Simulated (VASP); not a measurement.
# B5P5H2 in VASP: single point with PBE

Aim: the single point of B5P5H2 with PBE.

Everything below comes from runs of VASP 6.6.1. Logs are shortened: lines on timing, memory, paths and dates and some standing lists are left out, and cuts for length are marked.

### 1 The cell of the first run

The cell holds a wire or tube with vacuum around it, 12 atoms: a = 23.700 Å, b = 9.300 Å, c = 3.214 Å, α = 90.00°, β = 90.00°, γ = 90.00°.

### 2 Single point, PBE, collinear spin

INCAR

```
SYSTEM = B5P5H2
PREC = Accurate
ENCUT = 520
EDIFF = 1E-7
ISMEAR = 0
SIGMA = 0.05
LREAL = .False.
LASPH = .True.
NELM = 150
ALGO = Normal
ISIF = 2
LWAVE = .False.
LCHARG = .False.
ISPIN = 2
MAGMOM = 1 0 0 0 1 1 0 0 0 1 0 0
LORBIT = 11
GGA = PE
NBANDS = 37
```

KPOINTS

```
Automatic mesh
0
Gamma
  1 1 17
  0 0 0
```

POSCAR

```
B5P5H2
1.0
   23.7000000000      0.0000000000      0.0000000000
    0.0000000000      9.3000000000      0.0000000000
    0.0000000000      0.0000000000      3.2139963551
B P H
5 5 2
Direct
    0.2895398917      0.5000000000      0.5000000000
    0.4069830348      0.5000000000      1.0000000000
    0.5244261779      0.5000000000      0.5000000000
    0.6418693209      0.5000000000      1.0000000000
    0.7593124640      0.5000000000      0.5000000000
    0.2503921773      0.5000000000      0.0000000000
    0.3678353204      0.5000000000      0.5000000000
    0.4852784635      0.5000000000      0.0000000000
    0.6027216066      0.5000000000      0.5000000000
    0.7201647497      0.5000000000      0.0000000000
    0.8095234345      0.5000000000      0.5000000000
    0.1904765655      0.5000000000      1.0000000000
```

Potentials or basis: VASP PAW PBE potentials, release 64 (B, P, H).

Run with:

```bash
$ cat potpaw_PBE.64/B/POTCAR potpaw_PBE.64/P/POTCAR potpaw_PBE.64/H/POTCAR > POTCAR
$ mpirun -np 1 vasp_std > vasp.out
```

OUTCAR:

```text
SYSTEM = B5P5H2
   PREC = Accurate
   ENCUT = 520
   EDIFF = 1E-7
   ISMEAR = 0
   LREAL = .False.
   LASPH = .True.
   NELM = 150
   ISIF = 2
   ISPIN = 2
   LORBIT = 11
   GGA = PE

 ion  position               nearest neighbor table
   1  0.290  0.500  0.500-   7 1.86   6 1.86   6 1.86
   2  0.407  0.500  0.000-   8 1.86   7 1.86   7 1.86
   3  0.524  0.500  0.500-   9 1.86   8 1.86   8 1.86
   4  0.642  0.500  0.000-   9 1.86   9 1.86  10 1.86
   5  0.759  0.500  0.500-  11 1.19  10 1.86  10 1.86
   6  0.250  0.500  0.000-  12 1.42   1 1.86   1 1.86
   7  0.368  0.500  0.500-   1 1.86   2 1.86   2 1.86
   8  0.485  0.500  0.000-   2 1.86   3 1.86   3 1.86
   9  0.603  0.500  0.500-   4 1.86   4 1.86   3 1.86
  10  0.720  0.500  0.000-   5 1.86   5 1.86   4 1.86
  11  0.810  0.500  0.500-   5 1.19
  12  0.190  0.500  0.000-   6 1.42

  LATTYP: Found a simple orthorhombic cell.
 ALAT       =     3.2139963551
 B/A-ratio  =     2.8935938229
 C/A-ratio  =     7.3739971616

  Lattice vectors:

 A1 = (   0.0000000000,   0.0000000000,  -3.2139963551)
 A2 = (   0.0000000000,   9.3000000000,   0.0000000000)
 A3 = (  23.7000000000,   0.0000000000,   0.0000000000)

Analysis of symmetry for initial positions (statically):
=====================================================================
 Subroutine PRICEL returns:
 Original cell was already a primitive cell.

 Routine SETGRP: Setting up the symmetry group for a
 simple orthorhombic supercell.

 Subroutine GETGRP returns: Found  4 space group operations
 (whereof  4 operations were pure point group operations)
 out of a pool of  8 trial point group operations.

The static configuration has the point symmetry C_2v.

Analysis of symmetry for dynamics (positions and initial velocities):
=====================================================================
 Subroutine PRICEL returns:
 Original cell was already a primitive cell.

 Routine SETGRP: Setting up the symmetry group for a
 simple orthorhombic supercell.

 Subroutine GETGRP returns: Found  4 space group operations
 (whereof  4 operations were pure point group operations)
 out of a pool of  8 trial point group operations.

The dynamic configuration has the point symmetry C_2v.

Analysis of structural, dynamic, and magnetic symmetry:
=====================================================================
 Subroutine PRICEL returns:
 Original cell was already a primitive cell.

 Routine SETGRP: Setting up the symmetry group for a
 simple orthorhombic supercell.

[... 169 lines left out ...]
      2     -16.0497      1.00000
      3     -15.4904      1.00000
      4     -14.7901      1.00000
      5     -14.0882      1.00000
      6     -10.9000      1.00000
[... 313 lines left out ...]
     32       2.9532      0.00000
     33       3.8685      0.00000
 Fermi energy:        -2.7728857048

 spin component 2

 k-point     1 :       0.0000    0.0000    0.0000
  band No.  band energies     occupation
      1     -16.4014      1.00000
      2     -16.0497      1.00000
      3     -15.4904      1.00000
      4     -14.7901      1.00000
      5     -14.0882      1.00000
      6     -10.9000      1.00000
[... 313 lines left out ...]
     32       2.9533      0.00000
     33       3.8685      0.00000
 [bands above 33 left out]

------------------------ aborting loop because EDIFF is reached ----------------------------------------

  FORCE on cell =-STRESS in cart. coord.  units (eV):
  Direction    XX          YY          ZZ          XY          YZ          ZX
  --------------------------------------------------------------------------------------
  -------------------------------------------------------------------------------------
  Total       -0.9249007     -0.0211250     -0.7145267      0.0000000      0.0000000      0.0000000
  in kB       -2.0918427     -0.0477784     -1.6160409      0.0000000      0.0000000      0.0000000
  external PRESSURE =      -1.2518873 kB  Pullay stress =       0.0000000 kB

 VOLUME and BASIS-vectors are now :
 -----------------------------------------------------------------------------
  energy-cutoff  :      520.00
  volume of cell :      708.40
      direct lattice vectors                 reciprocal lattice vectors
    23.700000000  0.000000000  0.000000000     0.042194093  0.000000000  0.000000000
     0.000000000  9.300000000  0.000000000     0.000000000  0.107526882  0.000000000
     0.000000000  0.000000000  3.213996355     0.000000000  0.000000000  0.311139121

 POSITION                                       TOTAL-FORCE (eV/Angst)
 -----------------------------------------------------------------------------------
      6.86210      4.65000      1.60700        -1.006655      0.000000      0.000000
      9.64550      4.65000      0.00000        -0.163931      0.000000      0.000000
     12.42890      4.65000      1.60700        -0.076515      0.000000      0.000000
     15.21230      4.65000      0.00000        -0.160809      0.000000      0.000000
     17.99571      4.65000      1.60700        -0.237555      0.000000      0.000000
      5.93429      4.65000      0.00000         0.675092      0.000000      0.000000
      8.71770      4.65000      1.60700         0.192726      0.000000      0.000000
     11.50110      4.65000      0.00000         0.053553      0.000000      0.000000
     14.28450      4.65000      1.60700         0.018407      0.000000      0.000000
     17.06790      4.65000      0.00000         0.296036      0.000000      0.000000
     19.18571      4.65000      1.60700         0.126561      0.000000      0.000000
      4.51429      4.65000      0.00000         0.283092      0.000000      0.000000
 -----------------------------------------------------------------------------------
    total drift:                                0.000082      0.000000      0.000000

  FREE ENERGIE OF THE ION-ELECTRON SYSTEM (eV)
  ---------------------------------------------------
  free  energy   TOTEN  =       -67.1059581956 eV

  energy  without entropy=      -67.1059581956  energy(sigma->0) =      -67.10595820

 total charge

# of ion       s       p       d       tot
------------------------------------------
    1        0.692   1.234   0.000   1.926
    2        0.697   1.243   0.000   1.940
    3        0.698   1.245   0.000   1.943
    4        0.701   1.244   0.000   1.945
    5        0.722   1.216   0.000   1.937
    6        0.977   1.630   0.000   2.607
    7        0.987   1.627   0.000   2.614
    8        0.990   1.623   0.000   2.613
    9        0.991   1.623   0.000   2.614
   10        0.993   1.630   0.000   2.623
   11        0.608   0.022   0.000   0.630
   12        0.554   0.024   0.000   0.578
--------------------------------------------------
tot          9.610  14.362   0.000  23.972

 magnetization (x)

# of ion       s       p       d       tot
------------------------------------------
    1       -0.000  -0.000   0.000  -0.000
    2        0.000   0.000   0.000   0.000
    3        0.000   0.000   0.000   0.000
    4        0.000   0.000   0.000   0.000
    5        0.000  -0.000   0.000  -0.000
    6       -0.000  -0.000   0.000  -0.000
    7        0.000   0.000   0.000   0.000
    8        0.000   0.000   0.000   0.000
    9        0.000   0.000   0.000   0.000
   10       -0.000  -0.000   0.000  -0.000
   11       -0.000   0.000   0.000  -0.000
   12       -0.000   0.000   0.000  -0.000
--------------------------------------------------
tot         -0.000   0.000   0.000   0.000
```

OSZICAR:

```text
N       E                     dE             d eps       ncg     rms          rms(c)
DAV:   1     0.269863497929E+03    0.26986E+03   -0.12727E+04  1332   0.784E+02
DAV:   2    -0.292462656373E+02   -0.29911E+03   -0.28398E+03  2013   0.157E+02
DAV:   3    -0.699705148599E+02   -0.40724E+02   -0.40419E+02  1720   0.645E+01
[... 28 lines left out ...]
DAV:  32    -0.671059572313E+02   -0.65848E-06   -0.13661E-08  1357   0.277E-04    0.763E-05
DAV:  33    -0.671059574976E+02   -0.26630E-06   -0.31202E-09  1406   0.150E-04    0.854E-05
DAV:  34    -0.671059578139E+02   -0.31635E-06   -0.32347E-09  1309   0.130E-04    0.625E-05
DAV:  35    -0.671059581303E+02   -0.31639E-06   -0.69810E-09  1333   0.165E-04    0.197E-05
DAV:  36    -0.671059581956E+02   -0.65259E-07   -0.13347E-09  1393   0.716E-05
   1 F= -.67105958E+02 E0= -.67105958E+02  d E =-.774628E-13  mag=     0.0000
```

stdout:

```text
POSCAR found type information on POSCAR B P H
 POSCAR found :  3 types and      12 ions
 scaLAPACK will be used
 LDA part: xc-table for (Slater+PW92), standard interpolation
 POSCAR, INCAR and KPOINTS ok, starting setup
 FFT: planning ... GRIDC
 FFT: planning ... GRID_SOFT
 FFT: planning ... GRID
 WAVECAR not read
 entering main loop
```

Wall time 13 min (1 thread of Intel Xeon 6975P-C (Granite Rapids), shared host); peak memory 1.1 GiB.

Results:

* Free energy: -67.1060 eV
* Largest force: 1.007 eV/Å
* Band gap on the k mesh: 1.22 eV
* Net moment: 0.00 μB per cell
* Valence electrons inside the program's atomic spheres: B 1.93, 1.94, 1.95 (each value once); P 2.61, 2.62 (each value once); H 0.63, 0.58

Forces in eV/Å, atoms in the order of the input:
```
B   -1.007  0.000  0.000
B   -0.164  0.000  0.000
B   -0.077  0.000  0.000
B   -0.161  0.000  0.000
B   -0.238  0.000  0.000
P    0.675  0.000  0.000
P    0.193  0.000  0.000
P    0.054  0.000  0.000
P    0.018  0.000  0.000
P    0.296  0.000  0.000
H    0.127  0.000  0.000
H    0.283  0.000  0.000
```

Levels at points of the mesh, in eV from the valence-band top:
Spin up:
```
           k point  band 18  band 19  band 20  band 21  band 22  band 23  band 24  band 25
(0.00, 0.00, 0.00)    -2.00    -1.89    -1.59    -1.23     2.09     3.11     3.24     3.38
```
Spin down:
```tsv
k point	band 17	band 18	band 19	band 20	band 21	band 22	band 23	band 24	band 25	band 26
(0.00, 0.00, 0.00)	-2.01	-2.00	-1.89	-1.59	-1.23	2.09	3.11	3.24	3.38	3.77
```
